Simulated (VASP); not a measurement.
# SnSe2 (P-3m1) in VASP: a series of runs

SnSe2 is run at these levels: PBE+D3(BJ); tasks: single point, relaxation of cell and atoms.

Program: VASP 6.6.1. These are calculated values, not measurements. Logs are shortened: lines on timing, memory, paths and dates and some standing lists are left out, and cuts for length are marked.

## (1) The cell of the first run

The structure is trigonal, space group P-3m1 (No. 164). Conventional cell: a = 3.840 Å, b = 3.840 Å, c = 6.009 Å, α = 90.00°, β = 90.00°, γ = 120.00°. Within 3.6 Å of Se (site symmetry 3m) lie 3 Sn at 2.73 Å and 3 Se at 3.59 Å. Within 3.6 Å of Sn (site symmetry -3m) lie 6 Se at 2.73 Å.

## (2) Single point, PBE+D3(BJ)

INCAR reads:

```
ALGO = Normal ; EDIFF = 1E-6
ENCUT = 500 ; GGA = PE
GGA_COMPAT = False ; ISIF = 2
ISMEAR = 0 ; IVDW = 12
LASPH = True ; LCHARG = False
LREAL = False ; LWAVE = False
NBANDS = 20 ; NELM = 120
PREC = Accurate ; SIGMA = 0.01
```

KPOINTS reads:

```
k-points
0
Gamma
  12 12 8
```

POSCAR reads:

```
SnSe2
1.0
    3.8400346037      0.0000000000      0.0000000000
   -1.9200173019      3.3255675182      0.0000000000
    0.0000000000      0.0000000000      6.0088057235
Se Sn
2 1
Direct
    0.0000000000      0.0000000000      0.2347903247
    0.6666666667      0.3333333333      0.7652096753
    0.3333333333      0.6666666667      0.5000000000
```

Potentials or basis: VASP PAW PBE potentials, release 64 (Se, Sn_d).

Command:

```
cat potpaw_PBE.64/Se/POTCAR potpaw_PBE.64/Sn_d/POTCAR > POTCAR
mpirun -np 1 vasp_std > vasp.out
```

OUTCAR:

```text
EDIFF = 1E-6
   ENCUT = 500
   GGA = PE
   ISIF = 2
   ISMEAR = 0
   IVDW = 12
   LASPH = True
   LREAL = False
   NELM = 120
   PREC = Accurate
 IVDW          = 12

 ion  position               nearest neighbor table
   1  0.000  0.000  0.235-   3 2.73   3 2.73   3 2.73
   2  0.667  0.333  0.765-   3 2.73   3 2.73   3 2.73
   3  0.333  0.667  0.500-   2 2.73   2 2.73   1 2.73   1 2.73   1 2.73   2 2.73

  LATTYP: Found a hexagonal cell.
 ALAT       =     3.8400346037
 C/A-ratio  =     1.5647790563

  Lattice vectors:

 A1 = (   3.8400346037,   0.0000000000,   0.0000000000)
 A2 = (  -1.9200173019,   3.3255675182,   0.0000000000)
 A3 = (   0.0000000000,   0.0000000000,   6.0088057235)

Analysis of symmetry for initial positions (statically):
=====================================================================
 Subroutine PRICEL returns:
 Original cell was already a primitive cell.

 Routine SETGRP: Setting up the symmetry group for a
 hexagonal supercell.

 Subroutine GETGRP returns: Found 12 space group operations
 (whereof  6 operations were pure point group operations)
 out of a pool of 24 trial point group operations.

The static configuration has the point symmetry C_3v.
 The point group associated with its full space group is D_3d.

Analysis of symmetry for dynamics (positions and initial velocities):
=====================================================================
 Subroutine PRICEL returns:
 Original cell was already a primitive cell.

 Routine SETGRP: Setting up the symmetry group for a
 hexagonal supercell.

 Subroutine GETGRP returns: Found 12 space group operations
 (whereof  6 operations were pure point group operations)
 out of a pool of 24 trial point group operations.

The dynamic configuration has the point symmetry C_3v.
 The point group associated with its full space group is D_3d.

 Subroutine INISYM returns: Found 12 space group operations
 (whereof  6 operations are pure point group operations),
 and found     1 'primitive' translations

----------------------------------------------------------------------------------------

                                     Primitive cell

  volume of cell :      76.7342

  direct lattice vectors                    reciprocal lattice vectors
     3.840034604  0.000000000  0.000000000     0.260414320  0.150350278  0.000000000
    -1.920017302  3.325567518  0.000000000     0.000000000  0.300700555  0.000000000
     0.000000000  0.000000000  6.008805724     0.000000000  0.000000000  0.166422422

  length of vectors
     3.840034604  3.840034604  6.008805724     0.300700555  0.300700555  0.166422422

  position of ions in fractional coordinates (direct lattice)
     0.000000000  0.000000000  0.234790325
     0.666666667  0.333333333  0.765209675
     0.333333333  0.666666667  0.500000000

  ion indices of the primitive-cell ions
   primitive index   ion index
                 1           1
                 2           2
                 3           3

----------------------------------------------------------------------------------------

 KPOINTS: k-points

Automatic generation of k-mesh.
 Grid dimensions read from file:
 generate k-points for:   12   12    8

 Generating k-lattice:

  Cartesian coordinates                     Fractional coordinates (reciprocal lattice)
     0.021701193  0.012529190  0.000000000     0.083333333  0.000000000  0.000000000
     0.000000000  0.025058380  0.000000000     0.000000000  0.083333333  0.000000000
     0.000000000  0.000000000  0.020802803     0.000000000  0.000000000  0.125000000

  Length of vectors
     0.025058380  0.025058380  0.020802803

  Shift w.r.t. Gamma in fractional coordinates (k-lattice)
     0.000000000  0.000000000  0.000000000

 Subroutine IBZKPT returns following result:
 ===========================================

 Found    131 irreducible k-points:

 Following reciprocal coordinates:
            Coordinates               Weight
  0.000000  0.000000  0.000000      1.000000
  0.083333  0.000000  0.000000      6.000000
  0.166667 -0.000000  0.000000      6.000000
  0.250000 -0.000000  0.000000      6.000000
  0.333333  0.000000  0.000000      6.000000
  0.416667 -0.000000  0.000000      6.000000
[... 16 lines left out ...]
  0.166667 -0.000000  0.125000      6.000000
  0.000000  0.166667  0.125000      6.000000
 [... further k-points ...]
   k-points           NKPTS =    131   k-points in BZ     NKDIM =    131   number of bands    NBANDS=     20
   number of dos      NEDOS =    301   number of ions     NIONS =      3
   total plane-waves  NPLWV =  37632
   dimension x,y,z NGX =    28 NGY =   28 NGZ =   48
   dimension x,y,z NGXF=    56 NGYF=   56 NGZF=   96
   ions per type =               2   1
   NGX,Y,Z   is equivalent  to a cutoff of  12.12, 12.12, 13.28 a.u.
   NGXF,Y,Z  is equivalent  to a cutoff of  24.24, 24.24, 26.56 a.u.
 SYSTEM =  unknown system
   PREC   = accura    normal or accurate (medium, high low for compatibility)
   ISTART =      0    job   : 0-new  1-cont  2-samecut
   ICHARG =      2    charge: 1-file 2-atom 10-const
   ISPIN  =      1    spin polarized calculation?
   LNONCOLLINEAR =      F non collinear calculations
   LSORBIT =      F    spin-orbit coupling
   LASPH  =      T    aspherical Exc in radial PAW
   ENCUT  =  500.0 eV  36.75 Ry    6.06 a.u.   7.00  7.00 10.96*2*pi/ulx,y,z
   NELM   =    120;   NELMIN=  2; NELMDL= -5     # of ELM steps
   EDIFF  = 0.1E-05   stopping-criterion for ELM
   LREAL  =      F    real-space projection
   EDIFFG = 0.1E-04   stopping-criterion for IOM
   NSW    =      0    number of steps for IOM
   IBRION =     -1    ionic relax: 0-MD 1-quasi-New 2-CG
   NFREE  =      0    steps in history (QN), initial steepest desc. (CG)
   ISIF   =      2    stress and relaxation
   ISYM   =      2    0-nonsym 1-usesym 2-fastsym
   POTIM  = 0.5000    time-step for ionic-motion
   TEBEG  =    0.0;   TEEND  =   0.0 temperature during run
   PSTRESS=    0.0 pullay stress
   NELECT =      26.0000    total number of electrons
   NUPDOWN=      -1.0000    fix difference up-down
   EMIN   =  10.00;   EMAX   =-10.00  energy-range for DOS
   EFERMI =   0.00;   METHOD = LEGACY
   ISMEAR =     0;   SIGMA  =   0.01  broadening in eV -4-tet -1-fermi 0-gaus
   EFERMI_NEDOS =   21; number of points for ismear=-14 and -15
   IALGO  =     38    algorithm
   IMIX   =      4    mixing-type and parameters
     AMIX     =   0.40;   BMIX     =  1.00
     AMIX_MAG =   1.60;   BMIX_MAG =  1.00
  volume/ion in A,a.u.               =      25.58       172.61
  Fermi-wavevector in a.u.,A,eV,Ry     =   1.141308  2.156760 17.722736  1.302584
  Thomas-Fermi vector in A             =   2.278009
   LORBIT       =      0    0 simple, 1 ext, 2 COOP (PROOUT), +10 PAW based schemes
   GGA     = PE    functional components
   LHFCALC =     F    Hartree Fock is set to
   AEXX    =    0.0000 exact exchange contribution
   IVDW    =    12    specifies the selected vdW correction
   LEPSILON=     F    determine dielectric tensor
   LRPA    =     F    only Hartree local field effects (RPA)
 non-spin polarized calculation
 Gauss-broadening in eV      SIGMA  =   0.01
  energy-cutoff  :      500.00
  volume of cell :       76.73
 maximum number of plane-waves:      1963
   NGX = 13   NGY = 13   NGZ = 21

 number of electron      25.9999998 magnetization

 Free energy of the ion-electron system (eV)
  ---------------------------------------------------
  ext. energy  EPLUGINS =         0.00000000
  ---------------------------------------------------
  free energy    TOTEN  =       -11.80687972 eV

  energy without entropy =      -11.80687972  energy(sigma->0) =      -11.80687972

 E-fermi :   4.5412     XC(G=0):  -9.5636

 val. band max:        4.4474567218   @ k =   0.0833   0.0833   0.0000
 cond. band min:       4.8129491559   @ k =   0.0000   0.4167   0.3750
 fundamental gap:      0.3654924342
 Fermi energy:         4.5411604143

 k-point     1 :       0.0000    0.0000    0.0000
  band No.  band energies     occupation
      1     -16.9751      2.00000
      2     -16.9751      2.00000
      3     -16.9411      2.00000
      4     -16.9299      2.00000
      5     -16.9299      2.00000
      6      -9.5137      2.00000
[... 12 lines left out ...]
     19      13.3020      0.00000
     20      13.3020      0.00000

 k-point     2 :       0.0833    0.0000    0.0000
  band No.  band energies     occupation
      1     -16.9777      2.00000
      2     -16.9727      2.00000
      3     -16.9393      2.00000
      4     -16.9316      2.00000
      5     -16.9297      2.00000
      6      -9.4475      2.00000
[... 12 lines left out ...]
     19      12.6388      0.00000
     20      13.3533      0.00000

 k-point     3 :       0.1667   -0.0000    0.0000
  band No.  band energies     occupation
      1     -16.9854      2.00000
      2     -16.9665      2.00000
      3     -16.9374      2.00000
      4     -16.9325      2.00000
      5     -16.9287      2.00000
      6      -9.2533      2.00000
[... 12 lines left out ...]
     19      12.3572      0.00000
     20      13.4592      0.00000

 k-point     4 :       0.2500   -0.0000    0.0000
  band No.  band energies     occupation
      1     -16.9971      2.00000
      2     -16.9599      2.00000
      3     -16.9423      2.00000
      4     -16.9253      2.00000
      5     -16.9252      2.00000
      6      -8.9469      2.00000
[... 429 lines left out ...]
 k-point    23 :       0.1667   -0.0000    0.1250
  band No.  band energies     occupation
      1     -16.9854      2.00000
      2     -16.9665      2.00000
      3     -16.9374      2.00000
      4     -16.9325      2.00000
      5     -16.9287      2.00000
      6      -9.2218      2.00000
[... 12 lines left out ...]
     19      12.7640      0.00000
     20      13.1850      0.00000

 k-point    24 :       0.0000    0.1667    0.1250
  band No.  band energies     occupation
      1     -16.9854      2.00000
      2     -16.9665      2.00000
      3     -16.9374      2.00000
      4     -16.9325      2.00000
      5     -16.9287      2.00000
      6      -9.2216      2.00000
[... 12 lines left out ...]
     19      12.1601      0.00000
     20      13.1736      0.00000

 [... further k-points ...]

------------------------ aborting loop because EDIFF is reached ----------------------------------------

 Edisp (eV)   -1.09173

 E8    (eV) :    -0.4779

  FORCE on cell =-STRESS in cart. coord.  units (eV):
  Direction    XX          YY          ZZ          XY          YZ          ZX
  --------------------------------------------------------------------------------------
  -------------------------------------------------------------------------------------
  Total       0.02804     0.02804     0.03536    -0.00000     0.00000     0.00000
  in kB       0.58554     0.58554     0.73839    -0.00000     0.00000     0.00000
  external pressure =        0.64 kB  Pullay stress =        0.00 kB

 VOLUME and BASIS-vectors are now :
 -----------------------------------------------------------------------------
  energy-cutoff  :      500.00
  volume of cell :       76.73
      direct lattice vectors                 reciprocal lattice vectors
     3.840034604  0.000000000  0.000000000     0.260414320  0.150350278  0.000000000
    -1.920017302  3.325567518  0.000000000     0.000000000  0.300700555  0.000000000
     0.000000000  0.000000000  6.008805724     0.000000000  0.000000000  0.166422422

 POSITION                                       TOTAL-FORCE (eV/Angst)
 -----------------------------------------------------------------------------------
      0.00000      0.00000      1.41081         0.000000      0.000000     -0.014162
      1.92002      1.10852      4.59800        -0.000000      0.000000      0.014162
     -0.00000      2.21705      3.00440         0.000000     -0.000000      0.000000
 -----------------------------------------------------------------------------------
    total drift:                               -0.000000      0.000000      0.000009

  FREE ENERGIE OF THE ION-ELECTRON SYSTEM (eV)
  ---------------------------------------------------
  free  energy   TOTEN  =       -12.8986098505 eV

  energy  without entropy=      -12.8986098505  energy(sigma->0) =      -12.89860985
```

Wall time 3.1 min (1 thread of Oxide Virtual Turin-like, shared host); peak memory 0.29 GiB.

What came out:

| Property | Result |
| --- | --- |
| Free energy | -12.8986 eV |
| Pressure | 0.1 GPa |
| Largest force | 0.014 eV/Å |
| Band gap on the k mesh | 0.37 eV (least direct gap 0.81 eV) |
| Dispersion energy per atom | -0.364 eV |

Forces on the atoms (eV/Å):
```
Se   0.000  0.000 -0.014
Se   0.000  0.000  0.014
Sn   0.000  0.000  0.000
```

Caveat: semilocal functionals underestimate gaps, and a narrow one can read as zero; spin-orbit coupling is left out, which moves the levels of the heavy elements. A k mesh can miss the band edges.

## (3) Relaxation of cell and atoms, PBE+D3(BJ)

This run uses another cell than the first one, of 25.73 Å³/atom.

INCAR reads:

```
PREC = Accurate ; ENCUT = 500
EDIFF = 1E-7 ; ISMEAR = 0
SIGMA = 0.01 ; LREAL = False
LASPH = True ; NELM = 120
ALGO = Normal ; ISIF = 3
LWAVE = False ; LCHARG = False
GGA = PE ; IVDW = 12
IBRION = 2 ; NSW = 80
EDIFFG = -0.001 ; GGA_COMPAT = False
NELMIN = 4
```

KPOINTS reads:

```
Automatic mesh
0
Gamma
  12 12 8
```

POSCAR reads:

```
SnSe2
1.0
    3.8110000000      0.0000000000      0.0000000000
   -1.9055000000      3.3004228138      0.0000000000
    0.0000000000      0.0000000000      6.1370000000
Se Sn
2 1
Direct
    0.0000000000      0.0000000000      0.2392863000
    0.6666666667      0.3333333333      0.7607137000
    0.3333333333      0.6666666667      0.5000000000
```

Potentials or basis: VASP PAW PBE potentials, release 64 (Se, Sn_d).

Command:

```
cat potpaw_PBE.64/Se/POTCAR potpaw_PBE.64/Sn_d/POTCAR > POTCAR
mpirun -np 1 vasp_std > vasp.out
```

Wall time 21 min (1 thread of Oxide Virtual Turin-like, shared host); peak memory 0.28 GiB.

The run converged. Its results:

| Property | Result |
| --- | --- |
| Free energy | -12.8987 eV |
| Relaxed volume | 25.57 Å³/atom |
| Relaxed cell | a = 3.841 Å, b = 3.841 Å, c = 6.003 Å, α = 90.00°, β = 90.00°, γ = 120.00° |
| Space group after relaxing (to 0.1 Å) | P-3m1 (No. 164) |
| Energy gained by relaxing | 1.7 meV/atom |
| Ionic steps | 12 |
| Pressure after relaxing | 0.0 GPa |
| Band gap on the k mesh | 0.35 eV (least direct gap 0.80 eV) |
| Dispersion energy per atom | -0.364 eV |

The path:
```tsv
step	energy change (eV)	largest force (eV/Å)	pressure (GPa)	volume (Å³)
1	0.0000	0.0672	0.56	77.19
2	-0.0019	0.0325	-0.41	78.20
3	-0.0021	0.0094	-0.18	77.96
4	-0.0030	0.0323	-0.11	77.86
5	-0.0032	0.0626	-0.05	77.78
6	-0.0037	0.0544	-0.05	77.65
7	-0.0046	0.0297	-0.04	77.25
8	-0.0049	0.0195	0.00	76.46
9	-0.0051	0.0015	-0.01	76.74
10	-0.0051	0.0028	-0.02	76.72
11	-0.0051	0.0083	0.07	76.63
12	-0.0051	0.0001	0.00	76.70
```

Final structure:
```
CELL_PARAMETERS angstrom
3.84104 0.00000 0.00000
-1.92052 3.32644 0.00000
0.00000 0.00000 6.00289
ATOMIC_POSITIONS crystal
Se 0.00000 0.00000 0.23435
Se 0.66667 0.33333 0.76565
Sn 0.33333 0.66667 0.50000
```

Levels at points of the mesh, in eV from the valence-band top:
| k point | band 10 | band 11 | band 12 | band 13 | band 14 | band 15 | band 16 | band 17 |
| --- | --- | --- | --- | --- | --- | --- | --- | --- |
| (0.00, 0.00, 0.00) | -0.75 | -0.59 | -0.59 | -0.14 | 0.66 | 2.89 | 4.45 | 4.45 |
| (0.50, 0.00, 0.00) | -3.27 | -2.70 | -1.72 | -0.41 | 1.08 | 3.46 | 4.85 | 4.97 |
| (0.00, 0.00, 0.50) | -0.92 | -0.92 | -0.32 | -0.32 | 2.36 | 2.74 | 4.06 | 4.06 |
| (0.50, 0.00, 0.50) | -2.40 | -2.08 | -1.14 | -1.03 | 0.58 | 3.86 | 4.49 | 5.71 |

Caveat: semilocal functionals underestimate gaps, and a narrow one can read as zero; spin-orbit coupling is left out, which moves the levels of the heavy elements. A k mesh can miss the band edges.
